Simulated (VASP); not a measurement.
# CoSi (NiAs type) (P6_3/mmc) in VASP: notebook

The runs below take CoSi (NiAs type) through single point, with PBE.

Everything below comes from runs of VASP 6.6.1. Logs are shortened: lines on timing, memory, paths and dates and some standing lists are left out, and cuts for length are marked.

### 1 The cell of the first run

The structure is hexagonal, space group P6_3/mmc (No. 194). The conventional cell has a = 3.290 Å, b = 3.290 Å, c = 4.954 Å, α = 90.00°, β = 90.00°, γ = 120.00°. Co (site symmetry -3m) has 6 Si at 2.27 Å and 2 Co at 2.48 Å within 3.0 Å. Within 3.0 Å of Si (site symmetry -6m2) lie 6 Co at 2.27 Å.

### 2 Single point, PBE

The input, INCAR:

```
PREC = Accurate ; ENCUT = 520
EDIFF = 1E-6 ; ISMEAR = -1
SIGMA = 0.05 ; LREAL = False
LASPH = True ; NELM = 80
ALGO = Normal ; ISIF = 2
LWAVE = False ; LCHARG = False
GGA = PE ; NBANDS = 21
```

The input, KPOINTS:

```
regular mesh
0
Gamma
  11 11 6
```

The input, POSCAR:

```
CoSi
1.0
    3.2902073837      0.0000000000      0.0000000000
   -1.6451036919      2.8494031780      0.0000000000
    0.0000000000      0.0000000000      4.9544436941
Co Si
2 2
Direct
    0.0000000000      0.0000000000      0.0000000000
    0.0000000000      0.0000000000      0.5000000000
    0.3333333333      0.6666666667      0.2500000000
    0.6666666667      0.3333333333      0.7500000000
```

Potentials or basis: VASP PAW PBE potentials, release 64 (Co, Si).

The run is started by

```sh
cat potpaw_PBE.64/Co/POTCAR potpaw_PBE.64/Si/POTCAR > POTCAR
mpirun -np 1 vasp_std > vasp.out
```

OUTCAR:

```text
PREC = Accurate
   ENCUT = 520
   EDIFF = 1E-6
   ISMEAR = -1
   LREAL = False
   LASPH = True
   NELM = 80
   ISIF = 2
   GGA = PE

 ion  position               nearest neighbor table
   1  0.000  0.000  0.000-   3 2.27   4 2.27   4 2.27   3 2.27   4 2.27   3 2.27   2 2.48   2 2.48

   2  0.000  0.000  0.500-   3 2.27   4 2.27   4 2.27   3 2.27   4 2.27   3 2.27   1 2.48   1 2.48

   3  0.333  0.667  0.250-   1 2.27   2 2.27   1 2.27   2 2.27   1 2.27   2 2.27   4 3.12   4 3.12
                             4 3.12   4 3.12   4 3.12   4 3.12
   4  0.667  0.333  0.750-   1 2.27   2 2.27   1 2.27   2 2.27   1 2.27   2 2.27   3 3.12   3 3.12
                             3 3.12   3 3.12   3 3.12   3 3.12

  LATTYP: Found a hexagonal cell.
 ALAT       =     3.2902073837
 C/A-ratio  =     1.5058150190

  Lattice vectors:

 A1 = (   3.2902073837,   0.0000000000,   0.0000000000)
 A2 = (  -1.6451036919,   2.8494031780,   0.0000000000)
 A3 = (   0.0000000000,   0.0000000000,   4.9544436941)

Analysis of symmetry for initial positions (statically):
=====================================================================
 Subroutine PRICEL returns:
 Original cell was already a primitive cell.

 Routine SETGRP: Setting up the symmetry group for a
 hexagonal supercell.

 Subroutine GETGRP returns: Found 24 space group operations
 (whereof 12 operations were pure point group operations)
 out of a pool of 24 trial point group operations.

The static configuration has the point symmetry D_3d.
 The point group associated with its full space group is D_6h.

Analysis of symmetry for dynamics (positions and initial velocities):
=====================================================================
 Subroutine PRICEL returns:
 Original cell was already a primitive cell.

 Routine SETGRP: Setting up the symmetry group for a
 hexagonal supercell.

 Subroutine GETGRP returns: Found 24 space group operations
 (whereof 12 operations were pure point group operations)
 out of a pool of 24 trial point group operations.

The dynamic configuration has the point symmetry D_3d.
 The point group associated with its full space group is D_6h.

 Subroutine INISYM returns: Found 24 space group operations
 (whereof 12 operations are pure point group operations),
 and found     1 'primitive' translations

----------------------------------------------------------------------------------------

                                     Primitive cell

  volume of cell :      46.4485

  direct lattice vectors                    reciprocal lattice vectors
     3.290207384  0.000000000  0.000000000     0.303932210  0.175475343  0.000000000
    -1.645103692  2.849403178  0.000000000     0.000000000  0.350950686  0.000000000
     0.000000000  0.000000000  4.954443694     0.000000000  0.000000000  0.201839008

  length of vectors
     3.290207384  3.290207384  4.954443694     0.350950686  0.350950686  0.201839008

  position of ions in fractional coordinates (direct lattice)
     0.000000000  0.000000000  0.000000000
     0.000000000  0.000000000  0.500000000
     0.333333333  0.666666667  0.250000000
     0.666666667  0.333333333  0.750000000

  ion indices of the primitive-cell ions
   primitive index   ion index
                 1           1
                 2           2
                 3           3
                 4           4

----------------------------------------------------------------------------------------

 KPOINTS: regular mesh

Automatic generation of k-mesh.
 Grid dimensions read from file:
 generate k-points for:   11   11    6

 Generating k-lattice:

  Cartesian coordinates                     Fractional coordinates (reciprocal lattice)
     0.027630201  0.015952304  0.000000000     0.090909091  0.000000000  0.000000000
     0.000000000  0.031904608  0.000000000     0.000000000  0.090909091  0.000000000
     0.000000000  0.000000000  0.033639835     0.000000000  0.000000000  0.166666667

  Length of vectors
     0.031904608  0.031904608  0.033639835

  Shift w.r.t. Gamma in fractional coordinates (k-lattice)
     0.000000000  0.000000000  0.000000000

 Subroutine IBZKPT returns following result:
 ===========================================

 Found     64 irreducible k-points:

 Following reciprocal coordinates:
            Coordinates               Weight
  0.000000  0.000000  0.000000      1.000000
  0.090909  0.000000  0.000000      6.000000
  0.181818  0.000000  0.000000      6.000000
  0.272727  0.000000  0.000000      6.000000
  0.363636  0.000000  0.000000      6.000000
  0.454545  0.000000  0.000000      6.000000
[... 16 lines left out ...]
  0.090909  0.090909  0.166667     12.000000
  0.181818  0.090909  0.166667     24.000000
 [... further k-points ...]
   k-points           NKPTS =     64   k-points in BZ     NKDIM =     64   number of bands    NBANDS=     21
   number of dos      NEDOS =    301   number of ions     NIONS =      4
   total plane-waves  NPLWV =  23040
   dimension x,y,z NGX =    24 NGY =   24 NGZ =   40
   dimension x,y,z NGXF=    48 NGYF=   48 NGZF=   80
   ions per type =               2   2
   NGX,Y,Z   is equivalent  to a cutoff of  12.13, 12.13, 13.42 a.u.
   NGXF,Y,Z  is equivalent  to a cutoff of  24.25, 24.25, 26.84 a.u.
 SYSTEM =  unknown system
   PREC   = accura    normal or accurate (medium, high low for compatibility)
   ISTART =      0    job   : 0-new  1-cont  2-samecut
   ICHARG =      2    charge: 1-file 2-atom 10-const
   ISPIN  =      1    spin polarized calculation?
   LNONCOLLINEAR =      F non collinear calculations
   LSORBIT =      F    spin-orbit coupling
   LASPH  =      T    aspherical Exc in radial PAW
   ENCUT  =  520.0 eV  38.22 Ry    6.18 a.u.   6.12  6.12  9.21*2*pi/ulx,y,z
   NELM   =     80;   NELMIN=  2; NELMDL= -5     # of ELM steps
   EDIFF  = 0.1E-05   stopping-criterion for ELM
   LREAL  =      F    real-space projection
   EDIFFG = 0.1E-04   stopping-criterion for IOM
   NSW    =      0    number of steps for IOM
   IBRION =     -1    ionic relax: 0-MD 1-quasi-New 2-CG
   NFREE  =      0    steps in history (QN), initial steepest desc. (CG)
   ISIF   =      2    stress and relaxation
   ISYM   =      2    0-nonsym 1-usesym 2-fastsym
   POTIM  = 0.5000    time-step for ionic-motion
   TEBEG  =    0.0;   TEEND  =   0.0 temperature during run
   PSTRESS=    0.0 pullay stress
   NELECT =      26.0000    total number of electrons
   NUPDOWN=      -1.0000    fix difference up-down
   EMIN   =  10.00;   EMAX   =-10.00  energy-range for DOS
   EFERMI =   0.00;   METHOD = LEGACY
   ISMEAR =    -1;   SIGMA  =   0.05  broadening in eV -4-tet -1-fermi 0-gaus
   EFERMI_NEDOS =   21; number of points for ismear=-14 and -15
   IALGO  =     38    algorithm
   IMIX   =      4    mixing-type and parameters
     AMIX     =   0.40;   BMIX     =  1.00
     AMIX_MAG =   1.60;   BMIX_MAG =  1.00
  volume/ion in A,a.u.               =      11.61        78.36
  Fermi-wavevector in a.u.,A,eV,Ry     =   1.349197  2.549612 24.767115  1.820332
  Thomas-Fermi vector in A             =   2.476803
   LORBIT       =      0    0 simple, 1 ext, 2 COOP (PROOUT), +10 PAW based schemes
   GGA     = PE    functional components
   LHFCALC =     F    Hartree Fock is set to
   AEXX    =    0.0000 exact exchange contribution
   IVDW    =     0    specifies the selected vdW correction
   LEPSILON=     F    determine dielectric tensor
   LRPA    =     F    only Hartree local field effects (RPA)
 non-spin polarized calculation
  energy-cutoff  :      520.00
  volume of cell :       46.45
 maximum number of plane-waves:      1268
   NGX = 13   NGY = 13   NGZ = 19

 number of electron      25.9999992 magnetization

 Free energy of the ion-electron system (eV)
  ---------------------------------------------------
  ext. energy  EPLUGINS =         0.00000000
  ---------------------------------------------------
  free energy    TOTEN  =       -26.28007657 eV

  energy without entropy =      -26.26135817  energy(sigma->0) =      -26.27071737

 E-fermi :  10.7215     XC(G=0): -12.4310

 val. band max:       10.7151517720   @ k =   0.3636   0.1818   0.1667
 cond. band min:      10.7292887393   @ k =   0.2727   0.1818   0.5000
 fundamental gap:      0.0141369673
 Fermi energy:        10.7214688105

 k-point     1 :       0.0000    0.0000    0.0000
  band No.  band energies     occupation
      1      -1.7802      2.00000
      2       3.4682      2.00000
      3       4.1774      2.00000
      4       7.2145      2.00000
      5       7.2145      2.00000
      6       7.4492      2.00000
[... 13 lines left out ...]
     20      19.3797      0.00000
     21      19.3797      0.00000

 k-point     2 :       0.0909    0.0000    0.0000
  band No.  band energies     occupation
      1      -1.6286      2.00000
      2       3.5056      2.00000
      3       4.3301      2.00000
      4       7.1811      2.00000
      5       7.2384      2.00000
      6       7.4386      2.00000
[... 13 lines left out ...]
     20      19.6367      0.00000
     21      19.8732      0.00000

 k-point     3 :       0.1818    0.0000    0.0000
  band No.  band energies     occupation
      1      -1.1786      2.00000
      2       3.6000      2.00000
      3       4.7783      2.00000
      4       6.9874      2.00000
      5       7.2796      2.00000
      6       7.3882      2.00000
[... 13 lines left out ...]
     20      20.1691      0.00000
     21      20.5117      0.00000

 k-point     4 :       0.2727    0.0000    0.0000
  band No.  band energies     occupation
      1      -0.4455      2.00000
      2       3.6874      2.00000
      3       5.4833      2.00000
      4       6.3734      2.00000
      5       7.2782      2.00000
      6       7.3164      2.00000
[... 13 lines left out ...]
     20      19.2370      0.00000
     21      19.7847      0.00000

 k-point     5 :       0.3636    0.0000    0.0000
  band No.  band energies     occupation
      1       0.5392      2.00000
      2       3.5860      2.00000
      3       5.4389      2.00000
      4       6.3277      2.00000
      5       7.2307      2.00000
      6       7.2836      2.00000
[... 13 lines left out ...]
     20      18.2880      0.00000
     21      18.9118      0.00000

 k-point     6 :       0.4545    0.0000    0.0000
  band No.  band energies     occupation
      1       1.7080      2.00000
      2       2.8865      2.00000
      3       4.8636      2.00000
      4       6.9449      2.00000
      5       7.1886      2.00000
      6       7.2932      2.00000
[... 13 lines left out ...]
     20      18.1639      0.00000
     21      18.4497      0.00000

 k-point     7 :       0.0909    0.0909    0.0000
  band No.  band energies     occupation
      1      -1.3278      2.00000
      2       3.5722      2.00000
      3       4.6309      2.00000
      4       7.0873      2.00000
      5       7.2568      2.00000
      6       7.4000      2.00000
[... 13 lines left out ...]
     20      19.4607      0.00000
     21      20.2803      0.00000
[... 291 lines left out ...]
      1      -0.2869      2.00000
      2       3.0199      2.00000
      3       5.7938      2.00000
      4       6.6615      2.00000
      5       7.3693      2.00000
      6       7.4626      2.00000
[... 13 lines left out ...]
     20      18.7163      0.00000
     21      20.2368      0.00000

 k-point    21 :       0.3636    0.0000    0.1667
  band No.  band energies     occupation
      1       0.6867      2.00000
      2       3.3213      2.00000
      3       5.2707      2.00000
      4       6.3603      2.00000
      5       7.3224      2.00000
      6       7.4553      2.00000
[... 13 lines left out ...]
     20      18.3970      0.00000
     21      20.0334      0.00000

 k-point    22 :       0.4545    0.0000    0.1667
  band No.  band energies     occupation
      1       1.8323      2.00000
      2       2.9351      2.00000
      3       4.7215      2.00000
      4       6.3787      2.00000
      5       7.2809      2.00000
      6       7.3640      2.00000
[... 13 lines left out ...]
     20      18.1182      0.00000
     21      19.8971      0.00000

 k-point    23 :       0.0909    0.0909    0.1667
  band No.  band energies     occupation
      1      -1.1617      2.00000
      2       2.5123      2.00000
      3       5.6729      2.00000
      4       7.2146      2.00000
      5       7.3440      2.00000
      6       7.4887      2.00000
[... 13 lines left out ...]
     20      19.5198      0.00000
     21      20.4770      0.00000

 k-point    24 :       0.1818    0.0909    0.1667
  band No.  band energies     occupation
      1      -0.5747      2.00000
      2       2.8723      2.00000
      3       5.8170      2.00000
      4       6.9693      2.00000
      5       7.2880      2.00000
      6       7.3957      2.00000
[... 13 lines left out ...]
     20      19.5019      0.00000
     21      20.1582      0.00000

 [... further k-points ...]

------------------------ aborting loop because EDIFF is reached ----------------------------------------

  FORCE on cell =-STRESS in cart. coord.  units (eV):
  Direction    XX          YY          ZZ          XY          YZ          ZX
  --------------------------------------------------------------------------------------
  -------------------------------------------------------------------------------------
  Total        3.9446622      3.9446622      4.0060738     -0.0000000      0.0000000      0.0000000
  in kB      136.0655959    136.0655959    138.1839022     -0.0000000      0.0000000      0.0000000
  external PRESSURE =     136.7716980 kB  Pullay stress =       0.0000000 kB

 VOLUME and BASIS-vectors are now :
 -----------------------------------------------------------------------------
  energy-cutoff  :      520.00
  volume of cell :       46.45
      direct lattice vectors                 reciprocal lattice vectors
     3.290207384  0.000000000  0.000000000     0.303932210  0.175475343  0.000000000
    -1.645103692  2.849403178  0.000000000     0.000000000  0.350950686  0.000000000
     0.000000000  0.000000000  4.954443694     0.000000000  0.000000000  0.201839008

 POSITION                                       TOTAL-FORCE (eV/Angst)
 -----------------------------------------------------------------------------------
      0.00000      0.00000      0.00000         0.000000      0.000000     -0.000000
      0.00000      0.00000      2.47722         0.000000      0.000000     -0.000000
     -0.00000      1.89960      1.23861         0.000000      0.000000      0.000000
      1.64510      0.94980      3.71583        -0.000000     -0.000000      0.000000
 -----------------------------------------------------------------------------------
    total drift:                               -0.000000      0.000000      0.000000

  FREE ENERGIE OF THE ION-ELECTRON SYSTEM (eV)
  ---------------------------------------------------
  free  energy   TOTEN  =       -26.2800765704 eV

  energy  without entropy=      -26.2613581695  energy(sigma->0) =      -26.27071737
```

It took 68 s on 1 thread of Intel Xeon 8259CL, shared host; peak memory 0.19 GiB.

What came out:

```
Free energy            : -26.2801 eV
Pressure               : 13.7 GPa
Band gap on the k mesh : zero (bands 13 and 14 overlap by 3.48 eV)
```

Caveat: the cell stands under pressure; the run has no spin polarisation. Spin polarisation is off, so any magnetic state and its effect on volume and gap are missing.

(Part 1 of 2 ends here.)
